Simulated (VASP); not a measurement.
# SnO in VASP: a series of runs

The runs below take SnO through single point, with PBE+D3(BJ).

Everything below comes from runs of VASP 6.6.1. Logs are shortened: lines on timing, memory, paths and dates and some standing lists are left out, and cuts for length are marked.

### Step 1. The cell of the first run

The cell holds a slab with vacuum, 8 atoms: a = 3.820 Å, b = 3.820 Å, c = 22.226 Å, α = 90.00°, β = 90.00°, γ = 90.00°.

### Step 2. Single point, PBE+D3(BJ) (layers slid over each other)

INCAR

```
SYSTEM = SnO
  ALGO = Normal
  DIPOL = 0.5 0.5 0.415
  EDIFF = 1E-6
  ENCUT = 520
  GGA = PE
  GGA_COMPAT = .False.
  IDIPOL = 3
  ISIF = 2
  ISMEAR = 0
  IVDW = 12
  LASPH = .True.
  LCHARG = .False.
  LDIPOL = .True.
  LREAL = .False.
  LWAVE = .False.
  NBANDS = 50
  NELM = 120
  NELMDL = -8
  PREC = Accurate
  SIGMA = 0.05
```

KPOINTS

```
k-points
0
Gamma
  7 7 1
  0 0 0
```

POSCAR

```
SnO
1.0
    3.8201710175      0.0000000000      0.0000000000
    0.0000000000      3.8201710175      0.0000000000
    0.0000000000      0.0000000000     22.2260715637
Sn O
4 4
Direct
    0.5000000000      0.0000000000      0.2024649290
    0.0000000000      0.5000000000      0.3087831227
    0.3750000000      0.8750000000      0.5202464929
   -0.1250000000      1.3750000000      0.6265646866
    0.0000000000      0.0000000000      0.2556240258
    0.5000000000      0.5000000000      0.2556240258
   -0.1250000000      0.8750000000      0.5734055897
    0.3750000000      1.3750000000      0.5734055897
```

Potentials or basis: VASP PAW PBE potentials, release 64 (Sn_d, O).

The run is started by

```sh
$ cat potpaw_PBE.64/Sn_d/POTCAR potpaw_PBE.64/O/POTCAR > POTCAR
$ mpirun -np 1 vasp_std > vasp.out
```

OUTCAR:

```text
SYSTEM = SnO
   EDIFF = 1E-6
   ENCUT = 520
   GGA = PE
   ISIF = 2
   ISMEAR = 0
   IVDW = 12
   LASPH = .True.
   LREAL = .False.
   NELM = 120
   NELMDL = -8
   PREC = Accurate
 IVDW          = 12

 ion  position               nearest neighbor table
   1  0.500  0.000  0.202-   5 2.25   6 2.25   6 2.25   5 2.25   2 3.59   2 3.59   2 3.59   2 3.59

   2  0.000  0.500  0.309-   5 2.25   6 2.25   5 2.25   6 2.25   1 3.59   1 3.59   1 3.59   1 3.59

   3  0.375  0.875  0.520-   7 2.25   8 2.25   8 2.25   7 2.25   4 3.59   4 3.59   4 3.59   4 3.59

   4  0.875  0.375  0.627-   7 2.25   8 2.25   7 2.25   8 2.25   3 3.59   3 3.59   3 3.59   3 3.59

   5  0.000  0.000  0.256-   1 2.25   1 2.25   2 2.25   2 2.25
   6  0.500  0.500  0.256-   1 2.25   1 2.25   2 2.25   2 2.25
   7  0.875  0.875  0.573-   3 2.25   3 2.25   4 2.25   4 2.25
   8  0.375  0.375  0.573-   3 2.25   3 2.25   4 2.25   4 2.25

  LATTYP: Found a simple tetragonal cell.
 ALAT       =     3.8201710175
 C/A-ratio  =     5.8180828717

  Lattice vectors:

 A1 = (   3.8201710175,   0.0000000000,   0.0000000000)
 A2 = (   0.0000000000,   3.8201710175,   0.0000000000)
 A3 = (   0.0000000000,   0.0000000000,  22.2260715637)

Analysis of symmetry for initial positions (statically):
=====================================================================
 Subroutine PRICEL returns:
 Original cell was already a primitive cell.

 Routine SETGRP: Setting up the symmetry group for a
 simple tetragonal supercell.

 Subroutine GETGRP returns: Found  4 space group operations
 (whereof  1 operations were pure point group operations)
 out of a pool of 16 trial point group operations.

The static configuration has the point symmetry C_1 .
 The point group associated with its full space group is C_2h.

Analysis of symmetry for dynamics (positions and initial velocities):
=====================================================================
 Subroutine PRICEL returns:
 Original cell was already a primitive cell.

 Routine SETGRP: Setting up the symmetry group for a
 simple tetragonal supercell.

 Subroutine GETGRP returns: Found  4 space group operations
 (whereof  1 operations were pure point group operations)
 out of a pool of 16 trial point group operations.

The dynamic configuration has the point symmetry C_1 .
 The point group associated with its full space group is C_2h.

 Subroutine INISYM returns: Found  4 space group operations
 (whereof  1 operations are pure point group operations),
 and found     1 'primitive' translations

----------------------------------------------------------------------------------------

                                     Primitive cell

  volume of cell :     324.3608

  direct lattice vectors                    reciprocal lattice vectors
     3.820171017  0.000000000  0.000000000     0.261768386  0.000000000  0.000000000
     0.000000000  3.820171017  0.000000000     0.000000000  0.261768386  0.000000000
     0.000000000  0.000000000 22.226071564     0.000000000  0.000000000  0.044992206

  length of vectors
     3.820171017  3.820171017 22.226071564     0.261768386  0.261768386  0.044992206

  position of ions in fractional coordinates (direct lattice)
     0.500000000  0.000000000  0.202464929
     0.000000000  0.500000000  0.308783123
     0.375000000  0.875000000  0.520246493
     0.875000000  0.375000000  0.626564687
     0.000000000  0.000000000  0.255624026
     0.500000000  0.500000000  0.255624026
     0.875000000  0.875000000  0.573405590
     0.375000000  0.375000000  0.573405590

  ion indices of the primitive-cell ions
   primitive index   ion index
                 1           1
                 2           2
                 3           3
                 4           4
                 5           5
                 6           6
                 7           7
                 8           8

----------------------------------------------------------------------------------------

 KPOINTS: k-points

Automatic generation of k-mesh.
 Grid dimensions read from file:
 generate k-points for:    7    7    1

 Generating k-lattice:

  Cartesian coordinates                     Fractional coordinates (reciprocal lattice)
     0.037395484  0.000000000  0.000000000     0.142857143  0.000000000  0.000000000
     0.000000000  0.037395484  0.000000000     0.000000000  0.142857143  0.000000000
     0.000000000  0.000000000  0.044992206     0.000000000  0.000000000  1.000000000

  Length of vectors
     0.037395484  0.037395484  0.044992206

  Shift w.r.t. Gamma in fractional coordinates (k-lattice)
     0.000000000  0.000000000  0.000000000

 Subroutine IBZKPT returns following result:
 ===========================================

 Found     16 irreducible k-points:

 Following reciprocal coordinates:
            Coordinates               Weight
  0.000000  0.000000  0.000000      1.000000
  0.142857  0.000000  0.000000      4.000000
[... 36 lines left out ...]
   IALGO  =     38    algorithm
   IMIX   =      4    mixing-type and parameters
     AMIX     =   0.40;   BMIX     =  1.00
     AMIX_MAG =   1.60;   BMIX_MAG =  1.00
  volume/ion in A,a.u.               =      40.55       273.61
  Fermi-wavevector in a.u.,A,eV,Ry     =   1.026665  1.940115 14.341096  1.054041
  Thomas-Fermi vector in A             =   2.160570
   LORBIT       =      0    0 simple, 1 ext, 2 COOP (PROOUT), +10 PAW based schemes
   GGA     = PE    functional components
   LHFCALC =     F    Hartree Fock is set to
   AEXX    =    0.0000 exact exchange contribution
   IVDW    =    12    specifies the selected vdW correction
   LEPSILON=     F    determine dielectric tensor
   LRPA    =     F    only Hartree local field effects (RPA)
 non-spin polarized calculation
 Gauss-broadening in eV      SIGMA  =   0.05
  energy-cutoff  :      520.00
  volume of cell :      324.36
 maximum number of plane-waves:      8769
   NGX = 15   NGY = 15   NGZ = 83

 dipolmoment           0.000000      0.000000      0.000090 electrons x Angstroem

 number of electron      79.9999971 magnetization

 dipolmoment           0.000000      0.000000     -0.000003 electrons x Angstroem

 Free energy of the ion-electron system (eV)
  ---------------------------------------------------
  ext. energy  EPLUGINS =         0.00000000
  ---------------------------------------------------
  free energy    TOTEN  =       -45.17679558 eV

  energy without entropy =      -45.17679558  energy(sigma->0) =      -45.17679558

 E-fermi :  -0.0847     XC(G=0):  -5.3765

 val. band max:       -0.3230280052   @ k =  -0.1429   0.1429   0.0000
 cond. band min:       2.3341467292   @ k =   0.0000   0.0000   0.0000
 fundamental gap:      2.6571747344
 Fermi energy:        -0.0846583300

 k-point     1 :       0.0000    0.0000    0.0000
  band No.  band energies     occupation
      1     -21.0570      2.00000
      2     -21.0570      2.00000
      3     -20.6963      2.00000
      4     -20.6963      2.00000
      5     -20.6582      2.00000
      6     -20.6582      2.00000
[... 42 lines left out ...]
     49       5.1795      0.00000
     50       5.2351      0.00000

 k-point     2 :       0.1429    0.0000    0.0000
  band No.  band energies     occupation
      1     -21.0481      2.00000
      2     -21.0480      2.00000
      3     -20.6970      2.00000
      4     -20.6969      2.00000
      5     -20.6601      2.00000
      6     -20.6600      2.00000
[... 42 lines left out ...]
     49       5.3568      0.00000
     50       5.5101      0.00000

 k-point     3 :       0.2857    0.0000    0.0000
  band No.  band energies     occupation
      1     -21.0231      2.00000
      2     -21.0231      2.00000
      3     -20.7933      2.00000
      4     -20.7932      2.00000
      5     -20.6644      2.00000
      6     -20.6644      2.00000
[... 678 lines left out ...]
     49       6.0432      0.00000
     50       6.2370      0.00000

 k-point    16 :      -0.4286    0.4286    0.0000
  band No.  band energies     occupation
      1     -20.9977      2.00000
      2     -20.9976      2.00000
      3     -20.9838      2.00000
      4     -20.9837      2.00000
      5     -20.6631      2.00000
      6     -20.6631      2.00000
[... 42 lines left out ...]
     49       6.0342      0.00000
     50       6.2647      0.00000

------------------------ aborting loop because EDIFF is reached ----------------------------------------

 vacuum level on the upper side and lower side of the slab       (xc-potential included)        -0.196        -0.196

 Edisp (eV)   -1.20180

 E8    (eV) :    -0.5313

  FORCE on cell =-STRESS in cart. coord.  units (eV):
  Direction    XX          YY          ZZ          XY          YZ          ZX
  --------------------------------------------------------------------------------------
  -------------------------------------------------------------------------------------
  Total       0.13623     0.13623    -0.18285     0.00354     0.03438     0.03438
  in kB       0.67291     0.67291    -0.90320     0.01749     0.16984     0.16984
  external pressure =        0.15 kB  Pullay stress =        0.00 kB

 VOLUME and BASIS-vectors are now :
 -----------------------------------------------------------------------------
  energy-cutoff  :      520.00
  volume of cell :      324.36
      direct lattice vectors                 reciprocal lattice vectors
     3.820171017  0.000000000  0.000000000     0.261768386  0.000000000  0.000000000
     0.000000000  3.820171017  0.000000000     0.000000000  0.261768386  0.000000000
     0.000000000  0.000000000 22.226071564     0.000000000  0.000000000  0.044992206

 POSITION                                       TOTAL-FORCE (eV/Angst)
 -----------------------------------------------------------------------------------
      1.91009      0.00000      4.50000        -0.000709     -0.000709     -0.086009
      0.00000      1.91009      6.86304        -0.001960     -0.001960      0.159909
      1.43256      3.34265     11.56304         0.001960      0.001960     -0.159909
      3.34265      1.43256     13.92607         0.000709      0.000709      0.086009
      0.00000      0.00000      5.68152         0.001389     -0.003996      0.005630
      1.91009      1.91009      5.68152        -0.003996      0.001389      0.005630
      3.34265      3.34265     12.74455         0.003996     -0.001389     -0.005630
      1.43256      1.43256     12.74455        -0.001389      0.003996     -0.005630
 -----------------------------------------------------------------------------------
    total drift:                               -0.000000     -0.000000     -0.000216

  FREE ENERGIE OF THE ION-ELECTRON SYSTEM (eV)
  ---------------------------------------------------
  free  energy   TOTEN  =       -46.3785953769 eV

  energy  without entropy=      -46.3785953769  energy(sigma->0) =      -46.37859538

 vacuum level on the upper side and lower side of the slab         4.757         4.759
```

Wall time 14 min (1 thread of Oxide Virtual Turin-like, shared host); peak memory 0.41 GiB.

What came out:

| Quantity | Value |
| --- | --- |
| Free energy | -46.3786 eV |
| Largest force | 0.160 eV/Å |
| Band gap on the k mesh | 2.66 eV (least direct gap 2.68 eV) |
| Dispersion energy per atom | -0.150 eV |

Forces on the atoms (eV/Å):
```
Sn  -0.001 -0.001 -0.086
Sn  -0.002 -0.002  0.160
Sn   0.002  0.002 -0.160
Sn   0.001  0.001  0.086
O    0.001 -0.004  0.006
O   -0.004  0.001  0.006
O    0.004 -0.001 -0.006
O   -0.001  0.004 -0.006
```

Caveat: the cell differs from its parent crystal (layers slid over each other); spin-orbit coupling is left out, which moves the levels of the heavy elements.

### Step 3. Single point, PBE+D3(BJ) (layers slid over each other)

INCAR

```
SYSTEM = SnO
PREC = Accurate
ENCUT = 520
EDIFF = 1E-6
ISMEAR = 0
SIGMA = 0.05
LREAL = .FALSE.
LASPH = .TRUE.
NELM = 120
ALGO = Normal
ISIF = 2
LWAVE = .FALSE.
LCHARG = .TRUE.
LDIPOL = .TRUE.
IDIPOL = 3
DIPOL = 0.5 0.5 0.415
GGA = PE
IVDW = 12
LELF = .TRUE.
LVHAR = .TRUE.
LVACPOTAV = .TRUE.
NBANDS = 50
GGA_COMPAT = .FALSE.
NELMDL = -8
```

KPOINTS

```
regular mesh
0
G
  7 7 1
  0 0 0
```

POSCAR

```
SnO
1.0
    3.8201710175      0.0000000000      0.0000000000
    0.0000000000      3.8201710175      0.0000000000
    0.0000000000      0.0000000000     22.2260715637
Sn O
4 4
Direct
    0.5000000000      0.0000000000      0.2024649290
    0.0000000000      0.5000000000      0.3087831227
    0.2500000000      0.7500000000      0.5202464929
   -0.2500000000      1.2500000000      0.6265646866
    0.0000000000      0.0000000000      0.2556240258
    0.5000000000      0.5000000000      0.2556240258
   -0.2500000000      0.7500000000      0.5734055897
    0.2500000000      1.2500000000      0.5734055897
```

Potentials or basis: VASP PAW PBE potentials, release 64 (Sn_d, O).

The run is started by

```sh
$ cat potpaw_PBE.64/Sn_d/POTCAR potpaw_PBE.64/O/POTCAR > POTCAR
$ mpirun -np 1 vasp_std > vasp.out
```

Run time: 9.5 min. Hardware: 1 thread of Oxide Virtual Turin-like, shared host; peak memory 0.42 GiB.

It converged, with:

* Free energy: -46.3712 eV
* Largest force: 0.146 eV/Å
* Band gap on the k mesh: 2.65 eV (least direct gap 2.67 eV)
* Dispersion energy per atom: -0.150 eV

Forces on the atoms (eV/Å):
```
Sn  -0.001 -0.001 -0.087
Sn  -0.004 -0.004  0.145
Sn   0.004  0.004 -0.145
Sn   0.001  0.001  0.087
O    0.002 -0.007  0.004
O   -0.007  0.002  0.004
O    0.007 -0.002 -0.004
O   -0.002  0.007 -0.004
```

Levels at points of the mesh, in eV from the valence-band top:
| k point | band 37 | band 38 | band 39 | band 40 | band 41 | band 42 | band 43 | band 44 |
| --- | --- | --- | --- | --- | --- | --- | --- | --- |
| (0.00, 0.00, 0.00) | -1.84 | -1.84 | -0.39 | -0.03 | 2.65 | 2.98 | 2.98 | 3.65 |

Caveat: the cell differs from its parent crystal (layers slid over each other); spin-orbit coupling is left out, which moves the levels of the heavy elements.

### Step 4. Single point, PBE+D3(BJ) (layers slid over each other)

INCAR

```
SYSTEM = SnO
  PREC = Accurate
  ENCUT = 520
  EDIFF = 1E-6
  ISMEAR = 0
  SIGMA = 0.05
  LREAL = .False.
  LASPH = .True.
  NELM = 120
  ALGO = Normal
  ISIF = 2
  LWAVE = .False.
  LCHARG = .False.
  LDIPOL = .True.
  IDIPOL = 3
  DIPOL = 0.5 0.5 0.388
  GGA = PE
  IVDW = 12
  NBANDS = 50
  GGA_COMPAT = .False.
  NELMDL = -8
```

KPOINTS

```
Automatic mesh
0
Gamma
  7 7 1
  0 0 0
```

POSCAR

```
SnO
1.0
    3.8201710175      0.0000000000      0.0000000000
    0.0000000000      3.8201710175      0.0000000000
    0.0000000000      0.0000000000     22.2260715637
Sn O
4 4
Direct
    0.5000000000      0.0000000000      0.2024649290
    0.0000000000      0.5000000000      0.3087831227
    0.1250000000      0.6250000000      0.4662558452
   -0.3750000000      1.1250000000      0.5725740389
    0.0000000000      0.0000000000      0.2556240258
    0.5000000000      0.5000000000      0.2556240258
   -0.3750000000      0.6250000000      0.5194149420
    0.1250000000      1.1250000000      0.5194149420
```

The run is started by

```sh
$ cat potpaw_PBE.64/Sn_d/POTCAR potpaw_PBE.64/O/POTCAR > POTCAR
$ mpirun -np 1 vasp_std > vasp.out
```

It took 7.8 min on 1 thread of Oxide Virtual Turin-like, shared host; peak memory 0.43 GiB.

Results (log left out):

```
Free energy                : -46.2124 eV
Largest force              : 0.463 eV/Å
Band gap on the k mesh     : 1.77 eV (least direct gap 1.99 eV)
Dispersion energy per atom : -0.163 eV
```

Forces in eV/Å, atoms in the order of the input:
```
Sn  -0.018 -0.018 -0.074
Sn  -0.129 -0.129 -0.426
Sn   0.129  0.129  0.426
Sn   0.018  0.018  0.074
O    0.036 -0.090 -0.019
O   -0.090  0.036 -0.019
O    0.090 -0.036  0.019
O   -0.036  0.090  0.019
```

Levels at points of the mesh, in eV from the valence-band top:
| k point | band 36 | band 37 | band 38 | band 39 | band 40 | band 41 | band 42 | band 43 | band 44 | band 45 |
| --- | --- | --- | --- | --- | --- | --- | --- | --- | --- | --- |
| (0.00, 0.00, 0.00) | -2.24 | -2.24 | -2.24 | -1.12 | -0.08 | 2.29 | 2.56 | 2.57 | 4.06 | 4.59 |

Caveat: the cell differs from its parent crystal (layers slid over each other); spin-orbit coupling is left out, which moves the levels of the heavy elements.

### Step 5. Single point, PBE+D3(BJ) (layers slid over each other)

INCAR

```
PREC = Accurate
ENCUT = 520
EDIFF = 1E-6
ISMEAR = 0
SIGMA = 0.05
LREAL = F
LASPH = T
NELM = 120
ALGO = Normal
ISIF = 2
LWAVE = F
LCHARG = F
LDIPOL = T
IDIPOL = 3
DIPOL = 0.5 0.5 0.399
GGA = PE
IVDW = 12
NBANDS = 50
GGA_COMPAT = F
NELMDL = -8
```

KPOINTS

```
regular mesh
0
Gamma
  7 7 1
```

POSCAR

```
SnO
1.0
    3.8201710175      0.0000000000      0.0000000000
    0.0000000000      3.8201710175      0.0000000000
    0.0000000000      0.0000000000     22.2260715637
Sn O
4 4
Direct
    0.5000000000      0.0000000000      0.2024649290
    0.0000000000      0.5000000000      0.3087831227
    0.1250000000      0.6250000000      0.4896517925
   -0.3750000000      1.1250000000      0.5959699862
    0.0000000000      0.0000000000      0.2556240258
    0.5000000000      0.5000000000      0.2556240258
   -0.3750000000      0.6250000000      0.5428108894
    0.1250000000      1.1250000000      0.5428108894
```

The run is started by

```sh
$ cat potpaw_PBE.64/Sn_d/POTCAR potpaw_PBE.64/O/POTCAR > POTCAR
$ mpirun -np 1 vasp_std > vasp.out
```

Wall time 8.4 min (1 thread of Oxide Virtual Turin-like, shared host); peak memory 0.42 GiB.

Results (log left out):

| Property | Result |
| --- | --- |
| Free energy | -46.3578 eV |
| Largest force | 0.083 eV/Å |
| Band gap on the k mesh | 2.31 eV (least direct gap 2.51 eV) |
| Dispersion energy per atom | -0.157 eV |

Forces on the atoms (eV/Å):
```
Sn  -0.005 -0.005 -0.082
Sn  -0.032 -0.032 -0.010
Sn   0.032  0.032  0.010
Sn   0.005  0.005  0.082
O    0.010 -0.026 -0.003
O   -0.026  0.010 -0.003
O    0.026 -0.010  0.003
O   -0.010  0.026  0.003
```

Levels at points of the mesh, in eV from the valence-band top:
| k point | band 36 | band 37 | band 38 | band 39 | band 40 | band 41 | band 42 | band 43 | band 44 | band 45 |
| --- | --- | --- | --- | --- | --- | --- | --- | --- | --- | --- |
| (0.00, 0.00, 0.00) | -2.01 | -2.01 | -2.01 | -0.74 | -0.04 | 2.46 | 2.79 | 2.80 | 3.85 | 4.82 |

Caveat: the cell differs from its parent crystal (layers slid over each other); spin-orbit coupling is left out, which moves the levels of the heavy elements.

### Step 6. The runs side by side

```tsv
cell	gap on the mesh (eV)	largest force (eV/Å)
as given, atomic positions A	2.66	0.16
as given, atomic positions B	2.65	0.15
as given, atomic positions C	1.77	0.46
as given, atomic positions D	2.31	0.08
```

Alike in all rows: task single point; level PBE+D3(BJ); potentials or basis VASP PAW PBE potentials, release 64 (Sn_d, O); no spin polarisation; k mesh 7 × 7 × 1; cutoff (eV) 520; smearing gaussian 0.05 eV.

Caveats: spin-orbit coupling is left out, which moves the levels of the heavy elements.

Total energies depend on the potentials used, so only differences within one code and one set of settings carry meaning.
